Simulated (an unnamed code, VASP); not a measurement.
Two plane-wave programs on Ti

```
CELL_PARAMETERS angstrom
0.00000 1.99955 2.03000
2.06045 0.00000 2.03000
2.06045 1.99955 0.00000
ATOMIC_POSITIONS crystal
Ti 0.00000 0.00000 0.00000
```

Change from the starting cell: strain +0.0150 x Voigt [1, -1, 0, 0, 0, 0], atoms carried along.

Alike in both runs: task single point; functional r2SCAN; k mesh 20 × 20 × 20; occupations gaussian, width 0.15 eV; no spin polarisation.

```csv
,VASP,unnamed code
version,VASP 6.6.1,unnamed code
potentials or method,"VASP PAW PBE potentials, release 64 (Ti_sv)","scalar-relativistic, plane waves, PAW"
plane-wave cutoff (eV),520,500
valence electrons in the cell,12,12
```

```tsv
	VASP	unnamed code	unnamed code less VASP
gap on the k mesh at the Fermi level (eV)	none	none	-
pressure (GPa)	4.9	4.4	-0.43
traceless stress, the component that is largest in VASP (GPa)	0.51	0.50	-0.006
```

VASP's potentials were made for PBE, not for r2SCAN. A gap of «none» marks a metal or a gap that the smearing closes.

How long it took:

- unnamed code: 53 s of wall time on 1 thread of an Intel Xeon at 2.5 GHz (Skylake/Cascade Lake), started by `dft run input.yaml --threads 1 --pin off --max-ram 2560MiB --backend cpu --events-out ev --progress --plain --runs-dir out`.

Each run was timed once on a shared host, so it is rough. A run may also have computed things that aren't shown. The unnamed code was a development build. These times show the scale of the cost.
